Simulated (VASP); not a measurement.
A run of VASP 6.6.1 is set up as follows.

The input POSCAR:

```
CuO
1.0
    2.2247724800      2.2247724800      0.0000000000
   -2.2247724800      2.2247724800      0.0000000000
    0.0000000000      0.0000000000      4.4495449700
Cu O
2 2
Direct
    0.0000000000      0.0000000000      0.0000000000
    0.5000000000      0.5000000000      0.5000000000
    0.5000000000      0.0000000000      0.2500000000
    0.0000000000      0.5000000000      0.7500000000
```

File INCAR.step1:

```
ALGO     = Normal         # electronic algorithm
EDIFF    = 1E-5           # SCF threshold, eV
ENCUT    = 660            # plane-wave cutoff, eV
GGA      = PE             # functional
GGA_COMPAT= False        
ISMEAR   = 1              # smearing method
ISPIN    = 2              # spin polarisation
ISYM     = 0            
LASPH    = True           # aspherical terms in the spheres
LCHARG   = False          # write CHGCAR
LMAXMIX  = 4              # l up to which the mixer works
LREAL    = False          # projectors in reciprocal space
LWAVE    = True           # write WAVECAR
MAGMOM   = 0.5 0.5 0 0    # initial moments
NBANDS   = 29             # bands
NELM     = 200            # most SCF steps
PREC     = Accurate       # precision mode
SIGMA    = 0.001          # smearing width, eV
```

File INCAR.step2:

```
ALGO     = Normal         # electronic algorithm
EDIFF    = 1E-6           # SCF threshold, eV
ENCUT    = 660            # plane-wave cutoff, eV
GGA_COMPAT= False        
ISIF     = 2              # what is computed and relaxed
ISMEAR   = 1              # smearing method
ISPIN    = 2              # spin polarisation
ISTART   = 1            
ISYM     = 0            
LASPH    = True           # aspherical terms in the spheres
LCHARG   = False          # write CHGCAR
LMAXMIX  = 4              # l up to which the mixer works
LMIXTAU  = True         
LORBIT   = 11             # projections on sites
LREAL    = False          # projectors in reciprocal space
LWAVE    = False          # write WAVECAR
MAGMOM   = 0.5 0.5 0 0    # initial moments
METAGGA  = R2SCAN         # meta-GGA
NBANDS   = 29             # bands
NELM     = 200            # most SCF steps
PREC     = Accurate       # precision mode
SIGMA    = 0.001          # smearing width, eV
```

Contents of KPOINTS:

```
k-points
0
Gamma
  6 6 4
```

Potentials or basis: VASP PAW PBE potentials, release 64 (Cu, O).

Run with:

```bash
$ cat potpaw_PBE.64/Cu/POTCAR potpaw_PBE.64/O/POTCAR > POTCAR
$ cp INCAR.step1 INCAR
$ mpirun -np 1 vasp_std > vasp.out
$ cp INCAR.step2 INCAR
$ mpirun -np 1 vasp_std > vasp.out
```

Problem. Estimate the site moments.

Solution. Cu +0.45; O +0.24 μB.

Problem. Estimate the pressure.

Solution. 3.0 GPa.

Stress tensor (GPa, compression positive):
```
3.01 0.00 0.00
0.00 3.01 0.00
0.00 0.00 2.85
```

Caveat: the PAW data sets were made with another functional, which shifts forces and pressure a little.

The r2SCAN single point behind this (4 atoms in its input) needed 34 min of wall time on one MPI rank of virtual AMD Turin. The host was shared with other jobs.
